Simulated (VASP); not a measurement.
# TaS2 (m.a) in VASP: single point with PBE+D3(BJ)

Aim: the single point of TaS2 (m.a) with PBE+D3(BJ).

Everything below comes from runs of VASP 6.6.1. Logs are shortened: lines on timing, memory, paths and dates and some standing lists are left out, and cuts for length are marked.

## (1) The cell of the first run

The cell holds a slab with vacuum, 3 atoms: a = 3.286 Å, b = 3.286 Å, c = 25.900 Å, α = 90.00°, β = 90.00°, γ = 120.00°.

## (2) Single point, PBE+D3(BJ)

The input, INCAR:

```
ALGO = Normal
DIPOL = 0.5 0.5 0.360
EDIFF = 1E-6
ENCUT = 400
GGA = PE
GGA_COMPAT = False
IDIPOL = 3
ISIF = 2
ISMEAR = 0
IVDW = 12
LASPH = True
LCHARG = True
LDIPOL = True
LELF = True
LREAL = False
LVACPOTAV = True
LVHAR = True
LWAVE = False
NBANDS = 18
NELM = 120
NELMDL = -8
PREC = Accurate
SIGMA = 0.04
```

The input, KPOINTS:

```
k-points
0
Gamma
  12 12 1
```

The input, POSCAR:

```
TaS2
1.0
    3.2860284604      0.0000000000      0.0000000000
   -1.6430142302      2.8457841242      0.0000000000
    0.0000000000      0.0000000000     25.9000000000
S Ta
2 1
Direct
    0.6666666667      0.3333333333      0.2995093279
    0.6666666667      0.3333333333      0.4210418154
    0.3333333333      0.6666666667      0.3603789510
```

Potentials or basis: VASP PAW PBE potentials, release 64 (S, Ta_pv).

Launch:

```bash
$ cat potpaw_PBE.64/S/POTCAR potpaw_PBE.64/Ta_pv/POTCAR > POTCAR
$ mpirun -np 1 vasp_std > vasp.out
```

OUTCAR:

```text
EDIFF = 1E-6
   ENCUT = 400
   GGA = PE
   ISIF = 2
   ISMEAR = 0
   IVDW = 12
   LASPH = True
   LREAL = False
   NELM = 120
   NELMDL = -8
   PREC = Accurate
 IVDW          = 12

 ion  position               nearest neighbor table
   1  0.667  0.333  0.300-   3 2.47   3 2.47   3 2.47
   2  0.667  0.333  0.421-   3 2.46   3 2.46   3 2.46
   3  0.333  0.667  0.360-   2 2.46   2 2.46   2 2.46   1 2.47   1 2.47   1 2.47

  LATTYP: Found a hexagonal cell.
 ALAT       =     3.2860284604
 C/A-ratio  =     7.8818550454

  Lattice vectors:

 A1 = (   3.2860284604,   0.0000000000,   0.0000000000)
 A2 = (  -1.6430142302,   2.8457841242,   0.0000000000)
 A3 = (   0.0000000000,   0.0000000000,  25.9000000000)

Analysis of symmetry for initial positions (statically):
=====================================================================
 Subroutine PRICEL returns:
 Original cell was already a primitive cell.

 Routine SETGRP: Setting up the symmetry group for a
 hexagonal supercell.

 Subroutine GETGRP returns: Found  6 space group operations
 (whereof  6 operations were pure point group operations)
 out of a pool of 24 trial point group operations.

The static configuration has the point symmetry C_3v.

Analysis of symmetry for dynamics (positions and initial velocities):
=====================================================================
 Subroutine PRICEL returns:
 Original cell was already a primitive cell.

 Routine SETGRP: Setting up the symmetry group for a
 hexagonal supercell.

 Subroutine GETGRP returns: Found  6 space group operations
 (whereof  6 operations were pure point group operations)
 out of a pool of 24 trial point group operations.

The dynamic configuration has the point symmetry C_3v.

 Subroutine INISYM returns: Found  6 space group operations
 (whereof  6 operations are pure point group operations),
 and found     1 'primitive' translations

----------------------------------------------------------------------------------------

                                     Primitive cell

  volume of cell :     242.1994

  direct lattice vectors                    reciprocal lattice vectors
     3.286028460  0.000000000  0.000000000     0.304318728  0.175698499  0.000000000
    -1.643014230  2.845784124  0.000000000     0.000000000  0.351396999  0.000000000
     0.000000000  0.000000000 25.900000000     0.000000000  0.000000000  0.038610039

  length of vectors
     3.286028460  3.286028460 25.900000000     0.351396999  0.351396999  0.038610039

  position of ions in fractional coordinates (direct lattice)
     0.666666667  0.333333333  0.299509328
     0.666666667  0.333333333  0.421041815
     0.333333333  0.666666667  0.360378951

  ion indices of the primitive-cell ions
   primitive index   ion index
                 1           1
                 2           2
                 3           3

----------------------------------------------------------------------------------------

 KPOINTS: k-points

Automatic generation of k-mesh.
 Grid dimensions read from file:
 generate k-points for:   12   12    1

 Generating k-lattice:

  Cartesian coordinates                     Fractional coordinates (reciprocal lattice)
     0.025359894  0.014641542  0.000000000     0.083333333 -0.000000000  0.000000000
     0.000000000  0.029283083  0.000000000     0.000000000  0.083333333  0.000000000
     0.000000000  0.000000000  0.038610039     0.000000000  0.000000000  1.000000000

  Length of vectors
     0.029283083  0.029283083  0.038610039

  Shift w.r.t. Gamma in fractional coordinates (k-lattice)
     0.000000000  0.000000000  0.000000000

 Subroutine IBZKPT returns following result:
 ===========================================

 Found     19 irreducible k-points:

 Following reciprocal coordinates:
            Coordinates               Weight
  0.000000  0.000000  0.000000      1.000000
  0.083333  0.000000  0.000000      6.000000
  0.166667 -0.000000  0.000000      6.000000
  0.250000 -0.000000  0.000000      6.000000
  0.333333 -0.000000  0.000000      6.000000
  0.416667 -0.000000  0.000000      6.000000
[... 11 lines left out ...]
  0.333333  0.250000  0.000000     12.000000
  0.333333  0.333333  0.000000      2.000000
   k-points           NKPTS =     19   k-points in BZ     NKDIM =     19   number of bands    NBANDS=     18
   number of dos      NEDOS =    301   number of ions     NIONS =      3
   total plane-waves  NPLWV = 103680
   dimension x,y,z NGX =    24 NGY =   24 NGZ =  180
   dimension x,y,z NGXF=    48 NGYF=   48 NGZF=  360
   ions per type =               2   1
   NGX,Y,Z   is equivalent  to a cutoff of  12.14, 12.14, 11.55 a.u.
   NGXF,Y,Z  is equivalent  to a cutoff of  24.28, 24.28, 23.11 a.u.
 SYSTEM =  unknown system
   PREC   = accura    normal or accurate (medium, high low for compatibility)
   ISTART =      0    job   : 0-new  1-cont  2-samecut
   ICHARG =      2    charge: 1-file 2-atom 10-const
   ISPIN  =      1    spin polarized calculation?
   LNONCOLLINEAR =      F non collinear calculations
   LSORBIT =      F    spin-orbit coupling
   LASPH  =      T    aspherical Exc in radial PAW
   ENCUT  =  400.0 eV  29.40 Ry    5.42 a.u.   5.36  5.36 42.24*2*pi/ulx,y,z
   NELM   =    120;   NELMIN=  2; NELMDL= -8     # of ELM steps
   EDIFF  = 0.1E-05   stopping-criterion for ELM
   LREAL  =      F    real-space projection
   EDIFFG = 0.1E-04   stopping-criterion for IOM
   NSW    =      0    number of steps for IOM
   IBRION =     -1    ionic relax: 0-MD 1-quasi-New 2-CG
   NFREE  =      0    steps in history (QN), initial steepest desc. (CG)
   ISIF   =      2    stress and relaxation
   ISYM   =      2    0-nonsym 1-usesym 2-fastsym
   POTIM  = 0.5000    time-step for ionic-motion
   TEBEG  =    0.0;   TEEND  =   0.0 temperature during run
   PSTRESS=    0.0 pullay stress
   NELECT =      23.0000    total number of electrons
   NUPDOWN=      -1.0000    fix difference up-down
   EMIN   =  10.00;   EMAX   =-10.00  energy-range for DOS
   EFERMI =   0.00;   METHOD = LEGACY
   ISMEAR =     0;   SIGMA  =   0.04  broadening in eV -4-tet -1-fermi 0-gaus
   EFERMI_NEDOS =   21; number of points for ismear=-14 and -15
   IALGO  =     38    algorithm
   IMIX   =      4    mixing-type and parameters
     AMIX     =   0.40;   BMIX     =  1.00
     AMIX_MAG =   1.60;   BMIX_MAG =  1.00
  volume/ion in A,a.u.               =      80.73       544.81
  Fermi-wavevector in a.u.,A,eV,Ry     =   0.746895  1.411428  7.590047  0.557853
  Thomas-Fermi vector in A             =   1.842824
   LORBIT       =      0    0 simple, 1 ext, 2 COOP (PROOUT), +10 PAW based schemes
   GGA     = PE    functional components
   LHFCALC =     F    Hartree Fock is set to
   AEXX    =    0.0000 exact exchange contribution
   IVDW    =    12    specifies the selected vdW correction
   LEPSILON=     F    determine dielectric tensor
   LRPA    =     F    only Hartree local field effects (RPA)
 non-spin polarized calculation
 Gauss-broadening in eV      SIGMA  =   0.04
  energy-cutoff  :      400.00
  volume of cell :      242.20
 maximum number of plane-waves:      4477
 NGX is ok and might be reduce to    24
   NGX = 11   NGY = 11   NGZ = 85

 number of electron      22.9999996 magnetization

 dipolmoment           0.000000      0.000000     -0.000647 electrons x Angstroem

 Free energy of the ion-electron system (eV)
  ---------------------------------------------------
  ext. energy  EPLUGINS =         0.00000000
  ---------------------------------------------------
  free energy    TOTEN  =       -23.19040914 eV

  energy without entropy =      -23.18916905  energy(sigma->0) =      -23.18978909

 E-fermi :  -3.3648     XC(G=0):  -2.8858

 val. band max:       -3.3686699394   @ k =   0.2500  -0.0000   0.0000
 cond. band min:      -3.2819185390   @ k =   0.3333   0.1667   0.0000
 fundamental gap:      0.0867514004
 Fermi energy:        -3.3647719021

 k-point     1 :       0.0000    0.0000    0.0000
  band No.  band energies     occupation
      1     -37.8058      2.00000
      2     -37.6672      2.00000
      3     -37.6672      2.00000
      4     -17.4612      2.00000
      5     -15.8977      2.00000
      6      -9.0471      2.00000
[... 10 lines left out ...]
     17       1.5020      0.00000
     18       2.2238      0.00000

 k-point     2 :       0.0833    0.0000    0.0000
  band No.  band energies     occupation
      1     -37.8013      2.00000
      2     -37.6910      2.00000
      3     -37.6726      2.00000
      4     -17.3577      2.00000
      5     -15.8654      2.00000
      6      -8.9210      2.00000
[... 10 lines left out ...]
     17       1.9255      0.00000
     18       2.3566      0.00000

 k-point     3 :       0.1667   -0.0000    0.0000
  band No.  band energies     occupation
      1     -37.7891      2.00000
      2     -37.7554      2.00000
      3     -37.6874      2.00000
      4     -17.0650      2.00000
      5     -15.7743      2.00000
      6      -8.5783      2.00000
[... 10 lines left out ...]
     17       2.5766      0.00000
     18       2.7346      0.00000

 k-point     4 :       0.2500   -0.0000    0.0000
  band No.  band energies     occupation
      1     -37.8420      2.00000
      2     -37.7723      2.00000
      3     -37.7075      2.00000
      4     -16.6358      2.00000
      5     -15.6415      2.00000
      6      -8.2151      2.00000
[... 270 lines left out ...]
      4     -15.6365      2.00000
      5     -15.3191      2.00000
      6      -8.4170      2.00000
[... 10 lines left out ...]
     17       3.8547      0.00000
     18       4.8052      0.00000

 k-point    18 :       0.3333    0.2500    0.0000
  band No.  band energies     occupation
      1     -37.9522      2.00000
      2     -37.8472      2.00000
      3     -37.7324      2.00000
      4     -15.4267      2.00000
      5     -15.2471      2.00000
      6      -8.3786      2.00000
[... 10 lines left out ...]
     17       3.4277      0.00000
     18       4.6592      0.00000

 k-point    19 :       0.3333    0.3333    0.0000
  band No.  band energies     occupation
      1     -37.9263      2.00000
      2     -37.8875      2.00000
      3     -37.7301      2.00000
      4     -15.3506      2.00000
      5     -15.2165      2.00000
      6      -8.3922      2.00000
[... 10 lines left out ...]
     17       3.7316      0.00000
     18       4.0453      0.00000

------------------------ aborting loop because EDIFF is reached ----------------------------------------

 Edisp (eV)   -0.87890

 E8    (eV) :    -0.4009

  FORCE on cell =-STRESS in cart. coord.  units (eV):
  Direction    XX          YY          ZZ          XY          YZ          ZX
  --------------------------------------------------------------------------------------
  -------------------------------------------------------------------------------------
  Total       0.76382     0.76382     0.09697     0.00000     0.00000    -0.00000
  in kB       5.05275     5.05275     0.64145     0.00000     0.00000    -0.00000
  external pressure =        3.58 kB  Pullay stress =        0.00 kB

 VOLUME and BASIS-vectors are now :
 -----------------------------------------------------------------------------
  energy-cutoff  :      400.00
  volume of cell :      242.20
      direct lattice vectors                 reciprocal lattice vectors
     3.286028460  0.000000000  0.000000000     0.304318728  0.175698499  0.000000000
    -1.643014230  2.845784124  0.000000000     0.000000000  0.351396999  0.000000000
     0.000000000  0.000000000 25.900000000     0.000000000  0.000000000  0.038610039

 POSITION                                       TOTAL-FORCE (eV/Angst)
 -----------------------------------------------------------------------------------
      1.64301      0.94859      7.75729         0.000000      0.000000     -0.006926
      1.64301      0.94859     10.90498        -0.000000     -0.000000      0.072075
     -0.00000      1.89719      9.33381        -0.000000     -0.000000     -0.065149
 -----------------------------------------------------------------------------------
    total drift:                               -0.000000     -0.000000     -0.000285

  FREE ENERGIE OF THE ION-ELECTRON SYSTEM (eV)
  ---------------------------------------------------
  free  energy   TOTEN  =       -24.0693061760 eV

  energy  without entropy=      -24.0680660910  energy(sigma->0) =      -24.06868613

 vacuum level on the upper side and lower side of the slab         2.515         2.528
```

It took 77 s on 1 thread of Intel Xeon Platinum 8488C (Sapphire Rapids), shared host; peak memory 0.33 GiB.

Results:

```
Free energy                : -24.0693 eV
Largest force              : 0.072 eV/Å
Dispersion energy per atom : -0.293 eV
```

Forces in eV/Å, atoms in the order of the input:
```
S    0.000  0.000 -0.007
S    0.000  0.000  0.072
Ta   0.000  0.000 -0.065
```

Levels at points of the mesh, in eV from the Fermi level:
```csv
k point,band 7,band 8,band 9,band 10,band 11,band 12,band 13,band 14,band 15,band 16
"(0.00, 0.00, 0.00)",-2.31,-2.31,-1.64,-1.16,-1.16,0.94,3.41,3.41,3.45,3.45
"(0.50, 0.00, 0.00)",-4.47,-3.83,-2.85,-1.63,-1.12,-0.27,3.86,4.22,4.55,5.39
```

Caveat: spin-orbit coupling is left out, which moves the levels of the heavy elements.
